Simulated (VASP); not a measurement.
# LiTlS2 (P1) in VASP: single point with r2SCAN

Aim: the single point of LiTlS2 with r2SCAN.

Program: VASP 6.6.1. These are calculated values, not measurements. Logs are shortened: lines on timing, memory, paths and dates and some standing lists are left out, and cuts for length are marked.

### Step 1. The cell of the first run

The typed cell holds 16 atoms: a = 8.132 Å, b = 8.132 Å, c = 5.717 Å, α = 90.00°, β = 90.00°, γ = 90.00°.

### Step 2. Single point, r2SCAN

POSCAR reads:

```
LiTlS2
1.0
    8.1316930000      0.0000000000      0.0000000000
    0.0000000000      8.1316930000      0.0000000000
    0.0000000000      0.0000000000      5.7174760000
Li S Tl
4 8 4
Direct
    0.0129867175      0.0009429771      0.0133438251
   -0.0192065785      0.5020429325      0.0158890042
    0.4998869239     -0.0128058204     -0.0101831647
    0.5091169822      0.5121905119     -0.0073054963
   -0.0070526519      0.2601832115      0.2250174727
    0.2589647691      0.0032911966      0.7701522490
   -0.0152930023      0.7482611555      0.2247199638
    0.2491413535      0.5044287825      0.7655203100
    0.5078857502      0.2405609754      0.2281414037
    0.7630505726      0.0006185674      0.7621291283
    0.5010865511      0.7483783512      0.2366002061
    0.7573924643      0.4947327697      0.7609240511
    0.2487810349      0.2488340374      0.4988659331
    0.2498981454      0.7495260827      0.5019821684
    0.7499053395      0.2519069522      0.5042095498
    0.7478818986      0.7499445687      0.4998821158
```

INCAR.step1 reads:

```
PREC = Accurate
ENCUT = 520
ISMEAR = -1
SIGMA = 0.146
LREAL = Auto
LASPH = True
NELM = 80
NBANDS = 70
GGA = PE
ALGO = Normal
EDIFF = 1E-4
LWAVE = True
LCHARG = False
```

INCAR.step2 reads:

```
PREC = Accurate
ENCUT = 520
EDIFF = 1E-6
ISMEAR = -1
SIGMA = 0.146
LREAL = Auto
LASPH = True
NELM = 80
ALGO = Normal
ISIF = 2
LWAVE = False
LCHARG = False
METAGGA = R2SCAN
LMIXTAU = True
NBANDS = 70
ISTART = 1
```

KPOINTS reads:

```
regular mesh
0
Gamma
  2 2 2
```

Potentials or basis: VASP PAW PBE potentials, release 64 (Li_sv, S, Tl_d).

Launch:

```sh
> cat potpaw_PBE.64/Li_sv/POTCAR potpaw_PBE.64/S/POTCAR potpaw_PBE.64/Tl_d/POTCAR > POTCAR
> cp INCAR.step1 INCAR
> mpirun -np 1 vasp_std > vasp.out
> cp INCAR.step2 INCAR
> mpirun -np 1 vasp_std > vasp.out
```

OUTCAR:

```text
PREC = Accurate
   ENCUT = 520
   EDIFF = 1E-6
   ISMEAR = -1
   LREAL = Auto
   LASPH = True
   NELM = 80
   ISIF = 2
   METAGGA = R2SCAN
   ISTART = 1

 ion  position               nearest neighbor table
   1  0.013  0.001  0.013-   7 2.39   6 2.44   5 2.44  10 2.49
   2  0.981  0.502  0.016-   5 2.30  12 2.33   7 2.33   8 2.61
   3  0.500  0.987  0.990-   6 2.33  11 2.40   9 2.47  10 2.51
   4  0.509  0.512  0.993-  11 2.37  12 2.42   8 2.48   9 2.59
   5  0.993  0.260  0.225-   2 2.30   1 2.44  15 2.54  13 2.61
   6  0.259  0.003  0.770-   3 2.33   1 2.44  13 2.53  14 2.57
   7  0.985  0.748  0.225-   2 2.33   1 2.39  16 2.49  14 2.68
   8  0.249  0.504  0.766-   4 2.48  14 2.50  13 2.58   2 2.61
   9  0.508  0.241  0.228-   3 2.47  15 2.52   4 2.59  13 2.62
  10  0.763  0.001  0.762-   1 2.49   3 2.51  15 2.52  16 2.53
  11  0.501  0.748  0.237-   4 2.37   3 2.40  16 2.51  14 2.54
  12  0.757  0.495  0.761-   2 2.33   4 2.42  15 2.46  16 2.56
  13  0.249  0.249  0.499-   6 2.53   8 2.58   5 2.61   9 2.62  15 4.06  14 4.06  14 4.07  15 4.08

  14  0.250  0.750  0.502-   8 2.50  11 2.54   6 2.57   7 2.68  16 4.05  13 4.06  13 4.07  16 4.08

  15  0.750  0.252  0.504-  12 2.46  10 2.52   9 2.52   5 2.54  16 4.05  13 4.06  13 4.08  16 4.08

  16  0.748  0.750  0.500-   7 2.49  11 2.51  10 2.53  12 2.56  14 4.05  15 4.05  15 4.08  14 4.08

  LATTYP: Found a simple tetragonal cell.
 ALAT       =     8.1316930000
 C/A-ratio  =     0.7031101641

  Lattice vectors:

 A1 = (   8.1316930000,   0.0000000000,   0.0000000000)
 A2 = (   0.0000000000,   8.1316930000,   0.0000000000)
 A3 = (   0.0000000000,   0.0000000000,   5.7174760000)

Analysis of symmetry for initial positions (statically):
=====================================================================
 Subroutine PRICEL returns:
 Original cell was already a primitive cell.

 Routine SETGRP: Setting up the symmetry group for a
 simple tetragonal supercell.

 Subroutine GETGRP returns: Found  1 space group operations
 (whereof  1 operations were pure point group operations)
 out of a pool of 16 trial point group operations.

The static configuration has the point symmetry C_1 .

Analysis of symmetry for dynamics (positions and initial velocities):
=====================================================================
 Subroutine PRICEL returns:
 Original cell was already a primitive cell.

 Routine SETGRP: Setting up the symmetry group for a
 simple tetragonal supercell.

 Subroutine GETGRP returns: Found  1 space group operations
 (whereof  1 operations were pure point group operations)
 out of a pool of 16 trial point group operations.

The dynamic configuration has the point symmetry C_1 .

 Subroutine INISYM returns: Found  1 space group operations
 (whereof  1 operations are pure point group operations),
 and found     1 'primitive' translations

----------------------------------------------------------------------------------------

                                     Primitive cell

  volume of cell :     378.0648

  direct lattice vectors                    reciprocal lattice vectors
     8.131693000  0.000000000  0.000000000     0.122975621  0.000000000  0.000000000
     0.000000000  8.131693000  0.000000000     0.000000000  0.122975621  0.000000000
     0.000000000  0.000000000  5.717476000     0.000000000  0.000000000  0.174902352

  length of vectors
     8.131693000  8.131693000  5.717476000     0.122975621  0.122975621  0.174902352

  position of ions in fractional coordinates (direct lattice)
     0.012986717  0.000942977  0.013343825
     0.980793422  0.502042932  0.015889004
     0.499886924  0.987194180  0.989816835
     0.509116982  0.512190512  0.992694504
     0.992947348  0.260183211  0.225017473
     0.258964769  0.003291197  0.770152249
[... 8 lines left out ...]
     0.749905340  0.251906952  0.504209550
     0.747881899  0.749944569  0.499882116

  ion indices of the primitive-cell ions
   primitive index   ion index
                 1           1
                 2           2
                 3           3
                 4           4
                 5           5
                 6           6
[... 8 lines left out ...]
                15          15
                16          16

----------------------------------------------------------------------------------------

 KPOINTS: regular mesh

Automatic generation of k-mesh.
 Grid dimensions read from file:
 generate k-points for:    2    2    2

 Generating k-lattice:

  Cartesian coordinates                     Fractional coordinates (reciprocal lattice)
     0.061487811  0.000000000  0.000000000     0.500000000  0.000000000  0.000000000
     0.000000000  0.061487811  0.000000000     0.000000000  0.500000000  0.000000000
     0.000000000  0.000000000  0.087451176     0.000000000  0.000000000  0.500000000

  Length of vectors
     0.061487811  0.061487811  0.087451176

  Shift w.r.t. Gamma in fractional coordinates (k-lattice)
     0.000000000  0.000000000  0.000000000

 Subroutine IBZKPT returns following result:
 ===========================================

 Found      8 irreducible k-points:

 Following reciprocal coordinates:
            Coordinates               Weight
  0.000000  0.000000  0.000000      1.000000
  0.500000  0.000000  0.000000      1.000000
  0.000000  0.500000  0.000000      1.000000
  0.500000  0.500000  0.000000      1.000000
  0.000000  0.000000  0.500000      1.000000
  0.500000  0.000000  0.500000      1.000000
  0.000000  0.500000  0.500000      1.000000
  0.500000  0.500000  0.500000      1.000000
   k-points           NKPTS =      8   k-points in BZ     NKDIM =      8   number of bands    NBANDS=     70
   number of dos      NEDOS =    301   number of ions     NIONS =     16
   total plane-waves  NPLWV = 172800
   dimension x,y,z NGX =    60 NGY =   60 NGZ =   48
   dimension x,y,z NGXF=   120 NGYF=  120 NGZF=   96
   ions per type =               4   8   4
   NGX,Y,Z   is equivalent  to a cutoff of  12.27, 12.27, 13.96 a.u.
   NGXF,Y,Z  is equivalent  to a cutoff of  24.53, 24.53, 27.91 a.u.
 SYSTEM =  unknown system
   PREC   = accura    normal or accurate (medium, high low for compatibility)
   ISTART =      1    job   : 0-new  1-cont  2-samecut
   ICHARG =      0    charge: 1-file 2-atom 10-const
   ISPIN  =      1    spin polarized calculation?
   LNONCOLLINEAR =      F non collinear calculations
   LSORBIT =      F    spin-orbit coupling
   LASPH  =      T    aspherical Exc in radial PAW
   ENCUT  =  520.0 eV  38.22 Ry    6.18 a.u.  15.12 15.12 10.63*2*pi/ulx,y,z
   NELM   =     80;   NELMIN=  2; NELMDL=  0     # of ELM steps
   EDIFF  = 0.1E-05   stopping-criterion for ELM
   LREAL  =      T    real-space projection
   EDIFFG = 0.1E-04   stopping-criterion for IOM
   NSW    =      0    number of steps for IOM
   IBRION =     -1    ionic relax: 0-MD 1-quasi-New 2-CG
   NFREE  =      0    steps in history (QN), initial steepest desc. (CG)
   ISIF   =      2    stress and relaxation
   ISYM   =      2    0-nonsym 1-usesym 2-fastsym
   POTIM  = 0.5000    time-step for ionic-motion
   TEBEG  =    0.0;   TEEND  =   0.0 temperature during run
   PSTRESS=    0.0 pullay stress
   NELECT =     112.0000    total number of electrons
   NUPDOWN=      -1.0000    fix difference up-down
   EMIN   =  10.00;   EMAX   =-10.00  energy-range for DOS
   EFERMI =   0.00;   METHOD = LEGACY
   ISMEAR =    -1;   SIGMA  =   0.15  broadening in eV -4-tet -1-fermi 0-gaus
   EFERMI_NEDOS =   21; number of points for ismear=-14 and -15
   IALGO  =     38    algorithm
   IMIX   =      4    mixing-type and parameters
     AMIX     =   0.40;   BMIX     =  1.00
     AMIX_MAG =   1.60;   BMIX_MAG =  1.00
  volume/ion in A,a.u.               =      23.63       159.46
  Fermi-wavevector in a.u.,A,eV,Ry     =   1.091337  2.062327 16.204752  1.191016
  Thomas-Fermi vector in A             =   2.227580
   LORBIT       =      0    0 simple, 1 ext, 2 COOP (PROOUT), +10 PAW based schemes
   METAGGA = R2SCAN    functional components
   LHFCALC =     F    Hartree Fock is set to
   AEXX    =    0.0000 exact exchange contribution
   IVDW    =     0    specifies the selected vdW correction
   LEPSILON=     F    determine dielectric tensor
   LRPA    =     F    only Hartree local field effects (RPA)
 non-spin polarized calculation
  energy-cutoff  :      520.00
  volume of cell :      378.06
 maximum number of plane-waves:     10208
   NGX = 31   NGY = 31   NGZ = 21

 number of electron     111.9999998 magnetization

 Free energy of the ion-electron system (eV)
  ---------------------------------------------------
  ext. energy  EPLUGINS =         0.00000000
  ---------------------------------------------------
  free energy    TOTEN  =      -298.14882569 eV

  energy without entropy =     -298.13312513  energy(sigma->0) =     -298.14097541

 E-fermi :   2.7094     XC(G=0):  -9.1421

 val. band max:        2.0239846658   @ k =   0.0000   0.0000   0.0000
 cond. band min:       3.2005863092   @ k =   0.0000   0.0000   0.0000
 fundamental gap:      1.1766016434
 Fermi energy:         2.7093776140

 k-point     1 :       0.0000    0.0000    0.0000
  band No.  band energies     occupation
      1     -43.5455      2.00000
      2     -43.4559      2.00000
      3     -43.4410      2.00000
      4     -43.2690      2.00000
      5     -10.7862      2.00000
      6     -10.6357      2.00000
[... 60 lines left out ...]
     67       8.4585      0.00000
     68       8.4720      0.00000

 k-point     2 :       0.5000    0.0000    0.0000
  band No.  band energies     occupation
      1     -43.5455      2.00000
      2     -43.4559      2.00000
      3     -43.4410      2.00000
      4     -43.2690      2.00000
      5     -10.7285      2.00000
      6     -10.6627      2.00000
[... 415 lines left out ...]
     67       8.5280      0.00000
     68       8.5556      0.00000

 k-point     8 :       0.5000    0.5000    0.5000
  band No.  band energies     occupation
      1     -43.5455      2.00000
      2     -43.4559      2.00000
      3     -43.4410      2.00000
      4     -43.2690      2.00000
      5     -10.6721      2.00000
      6     -10.6331      2.00000
[... 60 lines left out ...]
     67       8.7204      0.00000
     68       8.8672      0.00000
 [bands above 68 left out]

------------------------ aborting loop because EDIFF is reached ----------------------------------------

  FORCE on cell =-STRESS in cart. coord.  units (eV):
  Direction    XX          YY          ZZ          XY          YZ          ZX
  --------------------------------------------------------------------------------------
  -------------------------------------------------------------------------------------
  Total       -0.5334253      1.8401365      0.9299769      0.0225790     -0.1214801     -0.4522037
  in kB       -2.2605698      7.7981993      3.9410908      0.0956859     -0.5148128     -1.9163659
  external PRESSURE =       3.1595734 kB  Pullay stress =       0.0000000 kB

 VOLUME and BASIS-vectors are now :
 -----------------------------------------------------------------------------
  energy-cutoff  :      520.00
  volume of cell :      378.06
      direct lattice vectors                 reciprocal lattice vectors
     8.131693000  0.000000000  0.000000000     0.122975621  0.000000000  0.000000000
     0.000000000  8.131693000  0.000000000     0.000000000  0.122975621  0.000000000
     0.000000000  0.000000000  5.717476000     0.000000000  0.000000000  0.174902352

 POSITION                                       TOTAL-FORCE (eV/Angst)
 -----------------------------------------------------------------------------------
      0.10560      0.00767      0.07629        -0.170025      0.074224     -0.066749
      7.97551      4.08246      0.09085         0.451276      0.055287     -0.248309
      4.06493      8.02756      5.65925         0.385521      0.218573      0.085872
      4.13998      4.16498      5.67571        -0.121481     -0.401354      0.028742
      8.07434      2.11573      1.28653         0.524074     -0.424483      0.278854
      2.10582      0.02676      4.40333        -0.302267     -0.208412     -0.144091
[... 8 lines left out ...]
      6.09800      2.04843      2.88281        -0.094807     -0.420453     -0.373200
      6.08155      6.09832      2.85806         0.036103      0.101296      0.312777
 -----------------------------------------------------------------------------------
    total drift:                                0.066153     -0.043382      0.037631

  FREE ENERGIE OF THE ION-ELECTRON SYSTEM (eV)
  ---------------------------------------------------
  free  energy   TOTEN  =      -298.1488256942 eV

  energy  without entropy=     -298.1331251321  energy(sigma->0) =     -298.14097541
```

Wall time 10 min (1 thread of Intel Xeon 6975P-C (Granite Rapids), shared host); peak memory 0.54 GiB.

Results:

- Free energy: -298.1488 eV
- Largest force: 0.959 eV/Å
- Band gap on the k mesh: 1.18 eV

Forces on the atoms (eV/Å):
```
Li  -0.170  0.074 -0.067
Li   0.451  0.055 -0.248
Li   0.386  0.219  0.086
Li  -0.121 -0.401  0.029
S    0.524 -0.424  0.279
S   -0.302 -0.208 -0.144
S    0.920  0.214  0.163
S   -0.065 -0.270  0.260
S   -0.494  0.233 -0.020
S   -0.129 -0.176  0.342
S   -0.289  0.029 -0.200
S   -0.305  0.571  0.323
Tl   0.100  0.300 -0.431
Tl  -0.446  0.104 -0.310
Tl  -0.095 -0.420 -0.373
Tl   0.036  0.101  0.313
```

Caveat: the k points lie up to 0.55 Å⁻¹ apart; the cutoff is under 1.25 times the usual one of these potentials, so pressure, stress and relaxed cells hold a basis-set (Pulay) error; the atoms stand as in a frame of molecular dynamics; the PAW data sets were made with another functional, which shifts forces and pressure a little; spin-orbit coupling is left out, which moves the levels of the heavy elements. A k mesh can miss the band edges.
